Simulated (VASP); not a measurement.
Crystal: LaScN2.

```
CELL_PARAMETERS angstrom
3.81986 0.00000 0.00000
-1.90993 3.30810 0.00000
0.00000 0.00000 5.71957
ATOMIC_POSITIONS crystal
Sc 0.33333 0.66667 0.99611
La 0.66667 0.33333 0.47649
N 0.33333 0.66667 0.35227
N 0.66667 0.33333 0.92513
```

Base run:

| Item | Value |
| --- | --- |
| Program | VASP 6.6.1 |
| Functional | PBE |
| Potentials or basis | VASP PAW PBE potentials, release 64 (Sc_sv, La, N) |
| Cutoff | 600 eV |
| k mesh | 6 × 6 × 4 |
| Occupations | gaussian, width 0.01 eV |
| Spin | no spin polarisation |

Its results: band gap on the k mesh 2.00 eV (least direct gap 2.33 eV); pressure 0.9 GPa; largest force 0.125 eV/Å.

Q: The run is repeated on the same cell with these changes: functional from PBE to r2SCAN; cutoff from 600 eV to 660 eV; k mesh from 6 × 6 × 4 to 6 × 6 × 2. What comes out?

A: Band gap on the k mesh 2.36 eV (least direct gap 2.68 eV); pressure 0.5 GPa; largest force 0.116 eV/Å.

Several settings changed at once.

Caveats: some runs use coarse meshes; spin-orbit coupling is left out, which moves the levels of the heavy elements; the PAW data sets were made with another functional, which shifts forces and pressure a little (at least some runs).

A k mesh can miss the band edges.

Wall times with 4 atoms in the input: PBE single point, 2 min on one MPI rank of Intel Xeon 8481C; r2SCAN single point, 4.5 min on one MPI rank of Intel Xeon (Emerald Rapids). Launch command: `mpirun -np 1 vasp_std > vasp.out`. The times give a sense of scale, and aren't a controlled comparison. The hosts were shared with other jobs, which can slow a run.
